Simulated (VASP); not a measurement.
**Ge: elastic constants with PBEsol**

Ge:

```
CELL_PARAMETERS angstrom
-2.57449 2.57449 1.39741
2.57449 -2.57449 1.39741
2.57449 2.57449 -1.39741
ATOMIC_POSITIONS crystal
Ge 0.50000 0.50000 0.00000
Ge 0.25000 0.75000 0.50000
```

| Property | Result |
| --- | --- |
| Program | VASP 6.6.1 |
| Task | elastic constants |
| Functional | PBEsol |
| Potentials or basis | VASP PAW PBE potentials, release 64 (Ge_d) |
| Cutoff | 600 eV |
| k mesh | 8 × 8 × 8 |
| Occupations | fermi-dirac, width 0.05 eV |
| Spin | no spin polarisation |
| Dipole correction | no |
| Ions in elastic constants | relaxed |
| Further INCAR settings | ALGO = Normal; EDIFF = 1e-08; IBRION = 6; POTIM = 0.015; NSW = 1; ISIF = 3 |

```yaml
Voigt_bulk_modulus: 76 GPa
Highest_phonon_frequency_at_Γ: 166 cm⁻¹
```

Phonon frequencies in cm⁻¹ (negative: imaginary):
```
              q point       frequencies
(0.000, 0.000, 0.000)  0 0 0 69 166 166
```

Elastic tensor in Voigt notation (GPa, in the Cartesian axes of the cell as first typed):
```
 99  81  41   0   0   0
 81  99  41   0   0   0
 41  41 161   0   0   0
  0   0   0  31   0   0
  0   0   0   0  31   0
  0   0   0   0   0  59
```

Clamped-ion elastic tensor (GPa):
```
152  27  41   0   0   0
 27 152  41   0   0   0
 41  41 161   0   0   0
  0   0   0  32   0   0
  0   0   0   0  32   0
  0   0   0   0   0  59
```

Run time: 5.9 min on 1 thread of Intel(R) Xeon(R) 6975P-C (Granite Rapids) (shared host), peak memory 0.32 GiB.

Pressure term: the pressures along x, y and z are −2.3, −2.3 and 2.4 GPa, from OUTCAR's first "in kB" line. By the convention of its IBRION = 6 tables, VASP leaves the pressure out of the nine constants of the upper-left block (C11, C12, …, C33). The slopes of stress against strain, which give the moduli and decide stability, include it. So each of those nine had the mean of the pressures along its two axes added, and the others, such as C44, are unchanged. For a stress that isn't hydrostatic this is approximate, and the constants may still be off by about 4.7 GPa. That makes C11 99 GPa in place of 101, and the Voigt bulk modulus 76 GPa in place of 77.

Caveat: the PAW data sets were made with another functional, which shifts forces and pressure a little.
